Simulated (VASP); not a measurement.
# TaAl2F (P-3m1) in VASP: further runs

The runs below take TaAl2F through single point, with PBE.

Everything below comes from runs of VASP 6.6.1. Logs are shortened: lines on timing, memory, paths and dates and some standing lists are left out, and cuts for length are marked.

**1. The cell of the first run**

Symmetry: P-3m1, No. 164, trigonal system. The conventional cell has a = 2.935 Å, b = 2.935 Å, c = 16.725 Å, α = 90.00°, β = 90.00°, γ = 120.00°. Within 4.2 Å of Ta (site symmetry 3m) lie 12 Al at 2.78 to 4.11 Å and 6 Ta at 2.94 Å and 3 F at 3.84 Å. Al (site symmetry 3m) has 3 F at 2.10 Å and 3 Ta at 2.78 Å within 2.8 Å. Al (site symmetry 3m) has 9 Al at 2.85 to 2.94 Å and 3 Ta at 2.88 Å within 3.8 Å. Within 2.8 Å of F (site symmetry 3m) lie 3 Al at 2.10 Å.

**2. Single point, PBE**

Contents of INCAR:

```
SYSTEM = TaAl2F
PREC = Accurate
ENCUT = 600
EDIFF = 1E-6
ISMEAR = 0
SIGMA = 0.1
LREAL = .False.
LASPH = .True.
NELM = 120
ALGO = Normal
ISIF = 2
LWAVE = .False.
LCHARG = .False.
GGA = PE
NBANDS = 34
GGA_COMPAT = .False.
```

Contents of KPOINTS:

```
regular mesh
0
Gamma
  6 6 1
  0 0 0
```

Contents of POSCAR:

```
TaAl2F
1.0
    2.9351381117      0.0000000000      0.0000000000
   -1.4675690559      2.5419041684      0.0000000000
    0.0000000000      0.0000000000     16.7254808258
Ta Al F
2 4 2
Direct
    0.0000000000      0.0000000000      0.7074755817
    0.0000000000      0.0000000000      0.2925244183
    0.3333333333      0.6666666667      0.8395763742
    0.6666666667      0.3333333333      0.1604236258
    0.6666666667      0.3333333333      0.5685225846
    0.3333333333      0.6666666667      0.4314774154
    0.6666666667      0.3333333333      0.9132678158
    0.3333333333      0.6666666667      0.0867321842
```

Potentials or basis: VASP PAW PBE potentials, release 64 (Ta_pv, Al, F).

Run with:

```bash
> cat potpaw_PBE.64/Ta_pv/POTCAR potpaw_PBE.64/Al/POTCAR potpaw_PBE.64/F/POTCAR > POTCAR
> mpirun -np 1 vasp_std > vasp.out
```

OUTCAR:

```text
SYSTEM = TaAl2F
   PREC = Accurate
   ENCUT = 600
   EDIFF = 1E-6
   ISMEAR = 0
   LREAL = .False.
   LASPH = .True.
   NELM = 120
   ISIF = 2
   GGA = PE

 ion  position               nearest neighbor table
   1  0.000  0.000  0.707-   3 2.78   3 2.78   3 2.78   5 2.88   5 2.88   5 2.88
   2  0.000  0.000  0.293-   4 2.78   4 2.78   4 2.78   6 2.88   6 2.88   6 2.88
   3  0.333  0.667  0.840-   7 2.10   7 2.10   7 2.10   1 2.78   1 2.78   1 2.78
   4  0.667  0.333  0.160-   8 2.10   8 2.10   8 2.10   2 2.78   2 2.78   2 2.78
   5  0.667  0.333  0.569-   6 2.85   6 2.85   6 2.85   1 2.88   1 2.88   1 2.88
   6  0.333  0.667  0.431-   5 2.85   5 2.85   5 2.85   2 2.88   2 2.88   2 2.88
   7  0.667  0.333  0.913-   3 2.10   3 2.10   3 2.10
   8  0.333  0.667  0.087-   4 2.10   4 2.10   4 2.10

  LATTYP: Found a hexagonal cell.
 ALAT       =     2.9351381117
 C/A-ratio  =     5.6983624584

  Lattice vectors:

 A1 = (   2.9351381117,   0.0000000000,   0.0000000000)
 A2 = (  -1.4675690559,   2.5419041684,   0.0000000000)
 A3 = (   0.0000000000,   0.0000000000,  16.7254808258)

Analysis of symmetry for initial positions (statically):
=====================================================================
 Subroutine PRICEL returns:
 Original cell was already a primitive cell.

 Routine SETGRP: Setting up the symmetry group for a
 hexagonal supercell.

 Subroutine GETGRP returns: Found 12 space group operations
 (whereof 12 operations were pure point group operations)
 out of a pool of 24 trial point group operations.

The static configuration has the point symmetry D_3d.

Analysis of symmetry for dynamics (positions and initial velocities):
=====================================================================
 Subroutine PRICEL returns:
 Original cell was already a primitive cell.

 Routine SETGRP: Setting up the symmetry group for a
 hexagonal supercell.

 Subroutine GETGRP returns: Found 12 space group operations
 (whereof 12 operations were pure point group operations)
 out of a pool of 24 trial point group operations.

The dynamic configuration has the point symmetry D_3d.

 Subroutine INISYM returns: Found 12 space group operations
 (whereof 12 operations are pure point group operations),
 and found     1 'primitive' translations

----------------------------------------------------------------------------------------

                                     Primitive cell

  volume of cell :     124.7861

  direct lattice vectors                    reciprocal lattice vectors
     2.935138112  0.000000000  0.000000000     0.340699470  0.196702931  0.000000000
    -1.467569056  2.541904168  0.000000000     0.000000000  0.393405862  0.000000000
     0.000000000  0.000000000 16.725480826     0.000000000  0.000000000  0.059789014

  length of vectors
     2.935138112  2.935138112 16.725480826     0.393405862  0.393405862  0.059789014

  position of ions in fractional coordinates (direct lattice)
     0.000000000  0.000000000  0.707475582
     0.000000000  0.000000000  0.292524418
     0.333333333  0.666666667  0.839576374
     0.666666667  0.333333333  0.160423626
     0.666666667  0.333333333  0.568522585
     0.333333333  0.666666667  0.431477415
     0.666666667  0.333333333  0.913267816
     0.333333333  0.666666667  0.086732184

  ion indices of the primitive-cell ions
   primitive index   ion index
                 1           1
                 2           2
                 3           3
                 4           4
                 5           5
                 6           6
                 7           7
                 8           8

----------------------------------------------------------------------------------------

 KPOINTS: regular mesh

Automatic generation of k-mesh.
 Grid dimensions read from file:
 generate k-points for:    6    6    1

 Generating k-lattice:

  Cartesian coordinates                     Fractional coordinates (reciprocal lattice)
     0.056783245  0.032783822  0.000000000     0.166666667 -0.000000000  0.000000000
     0.000000000  0.065567644  0.000000000     0.000000000  0.166666667  0.000000000
     0.000000000  0.000000000  0.059789014     0.000000000  0.000000000  1.000000000

  Length of vectors
     0.065567644  0.065567644  0.059789014

  Shift w.r.t. Gamma in fractional coordinates (k-lattice)
     0.000000000  0.000000000  0.000000000

 Subroutine IBZKPT returns following result:
 ===========================================

 Found      7 irreducible k-points:

 Following reciprocal coordinates:
            Coordinates               Weight
  0.000000  0.000000  0.000000      1.000000
  0.166667  0.000000  0.000000      6.000000
  0.333333  0.000000  0.000000      6.000000
  0.500000  0.000000  0.000000      3.000000
  0.166667  0.166667  0.000000      6.000000
  0.333333  0.166667  0.000000     12.000000
  0.333333  0.333333  0.000000      2.000000
   k-points           NKPTS =      7   k-points in BZ     NKDIM =      7   number of bands    NBANDS=     34
   number of dos      NEDOS =    301   number of ions     NIONS =      8
   total plane-waves  NPLWV =  80640
   dimension x,y,z NGX =    24 NGY =   24 NGZ =  140
   dimension x,y,z NGXF=    48 NGYF=   48 NGZF=  280
   ions per type =               2   4   2
   NGX,Y,Z   is equivalent  to a cutoff of  13.59, 13.59, 13.92 a.u.
   NGXF,Y,Z  is equivalent  to a cutoff of  27.19, 27.19, 27.83 a.u.
 SYSTEM =  TaAl2F
   PREC   = accura    normal or accurate (medium, high low for compatibility)
   ISTART =      0    job   : 0-new  1-cont  2-samecut
   ICHARG =      2    charge: 1-file 2-atom 10-const
   ISPIN  =      1    spin polarized calculation?
   LNONCOLLINEAR =      F non collinear calculations
   LSORBIT =      F    spin-orbit coupling
   LASPH  =      T    aspherical Exc in radial PAW
   ENCUT  =  600.0 eV  44.10 Ry    6.64 a.u.   5.86  5.86 33.40*2*pi/ulx,y,z
   NELM   =    120;   NELMIN=  2; NELMDL= -5     # of ELM steps
   EDIFF  = 0.1E-05   stopping-criterion for ELM
   LREAL  =      F    real-space projection
   EDIFFG = 0.1E-04   stopping-criterion for IOM
   NSW    =      0    number of steps for IOM
   IBRION =     -1    ionic relax: 0-MD 1-quasi-New 2-CG
   NFREE  =      0    steps in history (QN), initial steepest desc. (CG)
   ISIF   =      2    stress and relaxation
   ISYM   =      2    0-nonsym 1-usesym 2-fastsym
   POTIM  = 0.5000    time-step for ionic-motion
   TEBEG  =    0.0;   TEEND  =   0.0 temperature during run
   PSTRESS=    0.0 pullay stress
   NELECT =      48.0000    total number of electrons
   NUPDOWN=      -1.0000    fix difference up-down
   EMIN   =  10.00;   EMAX   =-10.00  energy-range for DOS
   EFERMI =   0.00;   METHOD = LEGACY
   ISMEAR =     0;   SIGMA  =   0.10  broadening in eV -4-tet -1-fermi 0-gaus
   EFERMI_NEDOS =   21; number of points for ismear=-14 and -15
   IALGO  =     38    algorithm
   IMIX   =      4    mixing-type and parameters
     AMIX     =   0.40;   BMIX     =  1.00
     AMIX_MAG =   1.60;   BMIX_MAG =  1.00
  volume/ion in A,a.u.               =      15.60       105.26
  Fermi-wavevector in a.u.,A,eV,Ry     =   1.190602  2.249911 19.286697  1.417532
  Thomas-Fermi vector in A             =   2.326683
   LORBIT       =      0    0 simple, 1 ext, 2 COOP (PROOUT), +10 PAW based schemes
   GGA     = PE    functional components
   LHFCALC =     F    Hartree Fock is set to
   AEXX    =    0.0000 exact exchange contribution
   IVDW    =     0    specifies the selected vdW correction
   LEPSILON=     F    determine dielectric tensor
   LRPA    =     F    only Hartree local field effects (RPA)
 non-spin polarized calculation
 Gauss-broadening in eV      SIGMA  =   0.10
  energy-cutoff  :      600.00
  volume of cell :      124.79
 maximum number of plane-waves:      4188
 NGX is ok and might be reduce to    24

 number of electron      47.9999998 magnetization

 Free energy of the ion-electron system (eV)
  ---------------------------------------------------
  ext. energy  EPLUGINS =         0.00000000
  ---------------------------------------------------
  free energy    TOTEN  =       -50.21933010 eV

  energy without entropy =      -50.19384463  energy(sigma->0) =      -50.20658736

 E-fermi :   6.0942     XC(G=0): -10.5427

 val. band max:        6.0746260756   @ k =   0.1667   0.0000   0.0000
 cond. band min:       6.1187064983   @ k =   0.1667   0.0000   0.0000
 fundamental gap:      0.0440804228
 Fermi energy:         6.0942229063

 k-point     1 :       0.0000    0.0000    0.0000
  band No.  band energies     occupation
      1     -28.0919      2.00000
      2     -28.0919      2.00000
      3     -27.3894      2.00000
      4     -27.3894      2.00000
      5     -27.3894      2.00000
      6     -27.3894      2.00000
[... 26 lines left out ...]
     33      12.5381      0.00000
     34      14.1352      0.00000

 k-point     2 :       0.1667    0.0000    0.0000
  band No.  band energies     occupation
      1     -28.0560      2.00000
      2     -28.0560      2.00000
      3     -27.6259      2.00000
      4     -27.6259      2.00000
      5     -27.4434      2.00000
      6     -27.4434      2.00000
[... 26 lines left out ...]
     33      12.0711      0.00000
     34      12.8599      0.00000

 k-point     3 :       0.3333    0.0000    0.0000
  band No.  band energies     occupation
      1     -28.0760      2.00000
      2     -28.0759      2.00000
      3     -27.9835      2.00000
      4     -27.9835      2.00000
      5     -27.5498      2.00000
      6     -27.5498      2.00000
[... 26 lines left out ...]
     33      10.4755      0.00000
     34      10.9986      0.00000

 k-point     4 :       0.5000    0.0000    0.0000
  band No.  band energies     occupation
      1     -28.2906      2.00000
      2     -28.2906      2.00000
      3     -27.9470      2.00000
      4     -27.9470      2.00000
      5     -27.6022      2.00000
      6     -27.6022      2.00000
[... 26 lines left out ...]
     33      12.1473      0.00000
     34      12.2939      0.00000

 k-point     5 :       0.1667    0.1667    0.0000
  band No.  band energies     occupation
      1     -28.0018      2.00000
      2     -28.0018      2.00000
      3     -27.9228      2.00000
      4     -27.9228      2.00000
      5     -27.5696      2.00000
      6     -27.5696      2.00000
[... 26 lines left out ...]
     33      10.7408      0.00000
     34      11.6490      0.00000

 k-point     6 :       0.3333    0.1667    0.0000
  band No.  band energies     occupation
      1     -28.1790      2.00000
      2     -28.1790      2.00000
      3     -27.9471      2.00000
      4     -27.9471      2.00000
      5     -27.7246      2.00000
      6     -27.7246      2.00000
[... 26 lines left out ...]
     33      10.8224      0.00000
     34      11.3462      0.00000

 k-point     7 :       0.3333    0.3333    0.0000
  band No.  band energies     occupation
      1     -28.0245      2.00000
      2     -28.0245      2.00000
      3     -28.0229      2.00000
      4     -28.0229      2.00000
      5     -27.9288      2.00000
      6     -27.9288      2.00000
[... 26 lines left out ...]
     33      10.0438      0.00000
     34      11.0858      0.00000

------------------------ aborting loop because EDIFF is reached ----------------------------------------

  FORCE on cell =-STRESS in cart. coord.  units (eV):
  Direction    XX          YY          ZZ          XY          YZ          ZX
  --------------------------------------------------------------------------------------
  -------------------------------------------------------------------------------------
  Total        0.3228842      0.3228842      0.2522570     -0.0000000     -0.0000000     -0.0000000
  in kB        4.1456353      4.1456353      3.2388248     -0.0000000     -0.0000000     -0.0000000
  external PRESSURE =       3.8433651 kB  Pullay stress =       0.0000000 kB

 VOLUME and BASIS-vectors are now :
 -----------------------------------------------------------------------------
  energy-cutoff  :      600.00
  volume of cell :      124.79
      direct lattice vectors                 reciprocal lattice vectors
     2.935138112  0.000000000  0.000000000     0.340699470  0.196702931  0.000000000
    -1.467569056  2.541904168  0.000000000     0.000000000  0.393405862  0.000000000
     0.000000000  0.000000000 16.725480826     0.000000000  0.000000000  0.059789014

 POSITION                                       TOTAL-FORCE (eV/Angst)
 -----------------------------------------------------------------------------------
      0.00000      0.00000     11.83287        -0.000000      0.000000      0.002554
      0.00000      0.00000      4.89261        -0.000000     -0.000000     -0.002554
     -0.00000      1.69460     14.04232        -0.000000      0.000000     -0.019028
      1.46757      0.84730      2.68316        -0.000000      0.000000      0.019028
      1.46757      0.84730      9.50881        -0.000000     -0.000000     -0.007335
     -0.00000      1.69460      7.21667        -0.000000      0.000000      0.007335
      1.46757      0.84730     15.27484         0.000000      0.000000      0.021608
     -0.00000      1.69460      1.45064         0.000000     -0.000000     -0.021608
 -----------------------------------------------------------------------------------
    total drift:                               -0.000000      0.000000      0.000000

  FREE ENERGIE OF THE ION-ELECTRON SYSTEM (eV)
  ---------------------------------------------------
  free  energy   TOTEN  =       -50.2193300966 eV

  energy  without entropy=      -50.1938446264  energy(sigma->0) =      -50.20658736
```

Wall time 65 s (1 thread of Intel Xeon (Emerald Rapids), shared host); peak memory 0.27 GiB.

Results:

```
Free energy            : -50.2193 eV
Pressure               : 0.4 GPa
Largest force          : 0.022 eV/Å
Band gap on the k mesh : zero (bands 24 and 25 overlap by 2.16 eV)
```

Forces in eV/Å, atoms in the order of the input:
```
Ta   0.000  0.000  0.003
Ta   0.000  0.000 -0.003
Al   0.000  0.000 -0.019
Al   0.000  0.000  0.019
Al   0.000  0.000 -0.007
Al   0.000  0.000  0.007
F    0.000  0.000  0.022
F    0.000  0.000 -0.022
```

Caveat: the k points lie up to 0.41 Å⁻¹ apart, too coarse for converged energies and pressures of a metal; spin-orbit coupling is left out, which moves the levels of the heavy elements.

**3. Single point, PBE**

Contents of INCAR:

```
PREC = Accurate
ENCUT = 600
EDIFF = 1E-6
ISMEAR = 0
SIGMA = 0.2
LREAL = F
LASPH = T
NELM = 120
ALGO = Normal
ISIF = 2
LWAVE = F
LCHARG = F
GGA = PE
NBANDS = 34
GGA_COMPAT = F
```

Contents of KPOINTS:

```
regular mesh
0
Gamma
  6 6 1
```

POSCAR is that of step 2.

Potentials or basis: VASP PAW PBE potentials, release 64 (Ta_pv, Al, F).

Run with:

```bash
> cat potpaw_PBE.64/Ta_pv/POTCAR potpaw_PBE.64/Al/POTCAR potpaw_PBE.64/F/POTCAR > POTCAR
> mpirun -np 1 vasp_std > vasp.out
```

Wall time 46 s (1 thread of Intel Xeon 8481C, shared host); peak memory 0.27 GiB.

Results (log left out):

```
Free energy            : -50.2528 eV
Pressure               : 0.3 GPa
Largest force          : 0.021 eV/Å
Band gap on the k mesh : zero (bands 24 and 25 overlap by 2.16 eV)
```

Forces in eV/Å, atoms in the order of the input:
```
Ta   0.000  0.000 -0.003
Ta   0.000  0.000  0.003
Al   0.000  0.000 -0.014
Al   0.000  0.000  0.014
Al   0.000  0.000 -0.002
Al   0.000  0.000  0.002
F    0.000  0.000  0.021
F    0.000  0.000 -0.021
```

Levels at points of the mesh, in eV from the Fermi level:
```csv
k point,band 22,band 23,band 24,band 25,band 26,band 27
"(0.00, 0.00, 0.00)",0.94,0.94,0.94,0.94,1.15,1.66
"(0.50, 0.00, 0.00)",-1.80,-1.53,-1.23,-0.16,1.90,1.95
```

Caveat: the k points lie up to 0.41 Å⁻¹ apart, too coarse for converged energies and pressures of a metal; spin-orbit coupling is left out, which moves the levels of the heavy elements.

The gap in the log of VASP goes by the Fermi energy; the results here count the filled bands.